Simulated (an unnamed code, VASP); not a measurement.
Two plane-wave programs on Al3GaN4

```xyz
8
Lattice="3.3522 -4.7408 0.0000 3.3522 4.7408 0.0000 0.0000 0.0000 3.3522" Properties=species:S:1:pos:R:3 pbc="T T T"
Al    0.0000    0.0000    0.0000
Al    1.6761    2.3704    1.6761
Al    1.6761   -2.3704    1.6761
Ga    3.3522    0.0000    0.0000
N     3.3522   -2.3704    0.0000
N     3.3522    2.3704    0.0000
N     5.0283    0.0000    1.6761
N     1.6761    0.0000    1.6761
```

Alike in both runs: task relaxation of cell and atoms; functional PBE; k mesh 4 × 4 × 6; occupations gaussian, width 0.1 eV; no spin polarisation.

|  | VASP | unnamed code |
| --- | --- | --- |
| version | VASP 6.6.1 | unnamed code |
| potentials or method | VASP PAW PBE potentials, release 64 (Al, Ga_d, N), cutoff 600 eV | scalar-relativistic, plane waves, PAW |
| valence electrons in the cell | 42 | 42 |

```csv
,VASP,unnamed code,unnamed code less VASP
"gap on the k mesh at the Fermi level, each at its own relaxed structure (eV)",2.52,2.54,+0.021
relaxed volume (Å³/atom),8.76,8.76,-0.002
relaxed cell length with the largest relative difference (Å),2.916,2.915,-0.0004
```

Noted on VASP's run: the volume moved by over 15 %.

Cost of the runs:

|  | VASP | unnamed code |
| --- | --- | --- |
| wall time | not given | 61 s |
| run on | 1 core | 1 thread |
| processor | Intel Xeon 6975P-C (Granite Rapids) | Intel Xeon at 2.7 GHz |
| launch command | `mpirun -np 1 vasp_std > vasp.out` | `dft run input.yaml --threads 1 --pin off --max-ram 2560MiB --backend cpu --events-out ev --progress --plain --runs-dir out` |

Each time is that of a single run on a shared host, so it is rough. The unnamed code's time covers its whole relaxation, of 9 steps. The unnamed code was a development build. These times show the scale of the cost.
